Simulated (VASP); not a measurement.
The system is Ni.

```xyz
3
Lattice="3.9541 0.0000 0.0000 -1.9770 3.4243 0.0000 0.0000 0.0000 2.4238" Properties=species:S:1:pos:R:3 pbc="T T T"
Ni    0.0000    0.0000    0.0000
Ni    0.0000    2.2829    1.2119
Ni    1.9770    1.1414    1.2119
```

This isn't the form of Ni at room conditions, which is fcc.

* Program: VASP 6.6.1
* Task: relaxation of cell and atoms
* Functional: PBEsol
* Potentials or basis: VASP PAW PBE potentials, release 64 (Ni)
* Cutoff: 600 eV
* k mesh: 9 × 9 × 13
* Occupations: fermi-dirac, width 0.1 eV
* Spin: no spin polarisation

At the start: pressure -7.3 GPa; volume 10.94 Å³/atom.

Task: How do energy, volume and symmetry change on relaxing?

Result: Over 5 steps the energy falls by 12.2 meV/atom and the volume is 10.54 Å³/atom (-3.7 %); space group P6/mmm (No. 191, to 0.1 Å) before and after.

Step by step:
| step | energy change (eV) | largest force (eV/Å) | pressure (GPa) | volume (Å³) |
| --- | --- | --- | --- | --- |
| 1 | 0.0000 | 0.0000 | -7.25 | 32.82 |
| 2 | -0.0086 | 0.0000 | 8.58 | 30.52 |
| 3 | -0.0344 | 0.0000 | 0.50 | 31.54 |
| 4 | -0.0365 | 0.0000 | 0.09 | 31.61 |
| 5 | -0.0365 | 0.0000 | 0.07 | 31.61 |

Final structure:
```cif
data_structure
_symmetry_space_group_name_H-M 'P 1'
_symmetry_Int_Tables_number 1
_cell_length_a 3.9304
_cell_length_b 3.9304
_cell_length_c 2.3626
_cell_angle_alpha 90.000
_cell_angle_beta 90.000
_cell_angle_gamma 120.000
_cell_volume 31.61
loop_
_atom_site_label
_atom_site_type_symbol
_atom_site_fract_x
_atom_site_fract_y
_atom_site_fract_z
_atom_site_occupancy
Ni1 Ni 0.00000 0.00000 0.00000 1
Ni2 Ni 0.33333 0.66667 0.50000 1
Ni3 Ni 0.66667 0.33333 0.50000 1
```

Caveat: the PAW data sets were made with another functional, which shifts forces and pressure a little; the run has no spin polarisation.

The PBEsol cell relaxation behind this (3 atoms in its input) needed 67 s of wall time on one MPI rank of Intel Xeon 6975P-C (Granite Rapids). Command: `mpirun -np 1 vasp_std > vasp.out`. The host was shared with other jobs.
